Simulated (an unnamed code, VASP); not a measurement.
# IrO2: VASP beside the unnamed code

Contents of INCAR:

```
SYSTEM = IrO2
ALGO     = Normal         ! electronic algorithm
DIPOL    = 0.5 0.5 0.256
EDIFF    = 1E-6           ! SCF threshold, eV
ENCUT    = 520            ! plane-wave cutoff, eV
GGA      = PE             ! functional
GGA_COMPAT= .FALSE.      
IDIPOL   = 3            
ISIF     = 2              ! what is computed and relaxed
ISMEAR   = 0              ! smearing method
IVDW     = 12             ! dispersion correction
LASPH    = .TRUE.         ! aspherical terms in the spheres
LCHARG   = .TRUE.         ! write CHGCAR
LDIPOL   = .TRUE.       
LELF     = .TRUE.         ! ELF
LREAL    = .FALSE.        ! projectors in reciprocal space
LVACPOTAV= .TRUE.       
LVHAR    = .TRUE.       
LWAVE    = .FALSE.        ! write WAVECAR
NBANDS   = 22             ! bands
NELM     = 120            ! most SCF steps
NELMDL   = -8           
PREC     = Accurate       ! precision mode
SIGMA    = 0.1            ! smearing width, eV
```

Contents of KPOINTS:

```
k-points
0
G
  12 12 1
  0 0 0
```

The input POSCAR:

```
IrO2
1.0
    2.9700714270      0.0000000000      0.0000000000
   -1.4850357135      2.5721573068      0.0000000000
    0.0000000000      0.0000000000     22.2907907847
Ir O
1 2
Direct
    0.0000000000      0.0000000000      0.2556076970
    0.3333333333      0.6666666667      0.3093383029
    0.3333333333      0.6666666667      0.2018770910
```

Input for the unnamed code:

```yaml
crystal:
  lattice:
    - [2.9700714518, 0.0, 0.0]
    - [-1.4850357259, 2.5721573283, 0.0]
    - [0.0, 0.0, 22.2907907566]
  atoms:
    - { symbol: Ir, position: [0.0, 0.0, 0.255607697] }
    - { symbol: O, position: [0.3333333333, 0.6666666667, 0.3093383027] }
    - { symbol: O, position: [0.3333333333, 0.6666666667, 0.2018770913] }
basis:
  ecutwfc: 420
kpoints:
  mp_grid: { grid: [12, 12, 1] }
hamiltonian:
  xc: pbe
  pseudopotentials: { kind: paw, paw: { folder: soft_1 } }
  dispersion: d3bj
scf:
  occupations: { method: gaussian, width: 0.1 }
output:
  forces: true
  eigenvalues: true
efield:
  axis: 3
  dipole_correction: true
  ramp_width: 0.04
```

Alike in both runs: task single point; functional PBE; dispersion D3(BJ); k mesh 12 × 12 × 1; occupations gaussian, width 0.1 eV; no spin polarisation.

|  | VASP | unnamed code |
| --- | --- | --- |
| version | VASP 6.6.1 | unnamed code |
| potentials or method | VASP PAW PBE potentials, release 64 (Ir_sv_GW, O), cutoff 520 eV | scalar-relativistic, plane waves, PAW |
| valence electrons in the cell | 29 | 29 |

The unnamed code gave:

- gap on the k mesh at the Fermi level (eV): none
- rms of the force components (eV/Å): 0.005
- work function, face that differs most (eV): 6.15

**Question.** What did VASP give for the same quantities?

**Answer.** gap on the k mesh at the Fermi level (eV): none; rms of the force components (eV/Å): 0.013; work function, face that differs most (eV): 6.19.

Atom by atom the forces differ by 0.018 eV/Å (rms over components). A gap of «none» marks a metal or a gap that the smearing closes.

Neither program's run includes spin-orbit coupling.

How long it took:

- unnamed code: 4.2 s of wall time on 1 thread of an AMD EPYC 7R13 (Zen 3), started by `dft run input.yaml --threads 1 --pin off --max-ram 3072MiB --backend cpu --events-out ev --progress --plain --runs-dir out`.

Each run was timed once on a host shared with other jobs, which can slow it. A time includes anything else that the run computed. The unnamed code was a development build. These times show the scale of the cost.
